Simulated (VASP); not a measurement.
# Co: single point with PBE

Crystal: Co.

```
Co
1.0
     0.00000    1.73148    1.73148
     1.73148    0.00000    1.73148
     1.73148    1.73148    0.00000
Co
1
Direct
  0.00000 0.00000 0.00000
```

```yaml
Program: VASP 6.6.1
Task: single point
Functional: PBE
Potentials_or_basis: VASP PAW PBE potentials, release 64 (Co)
Cutoff: 520 eV
k_mesh: 16 × 16 × 16
Occupations: fermi-dirac, width 0.136057 eV
Spin: no spin polarisation
```

```yaml
Pressure: -1.1 GPa
```

Levels at points of the mesh, in eV from the Fermi level:
```csv
k point,band 2,band 3,band 4,band 5,band 6,band 7
"(0.00, 0.00, 0.00)",-1.88,-1.88,-1.88,-0.55,-0.55,23.47
"(0.50, 0.00, 0.00)",-1.95,-1.95,-0.11,0.35,0.35,7.17
"(0.50, 0.50, 0.00)",-4.10,0.33,0.58,0.58,2.82,10.66
```

Run time: 9.3 s on 1 thread of Intel(R) Xeon(R) Platinum 8375C CPU @ 2.90GHz (Ice Lake) (shared host), peak memory 0.13 GiB.

Caveat: the run has no spin polarisation. Spin polarisation is off, so any magnetic state and its effect on volume and gap are missing.
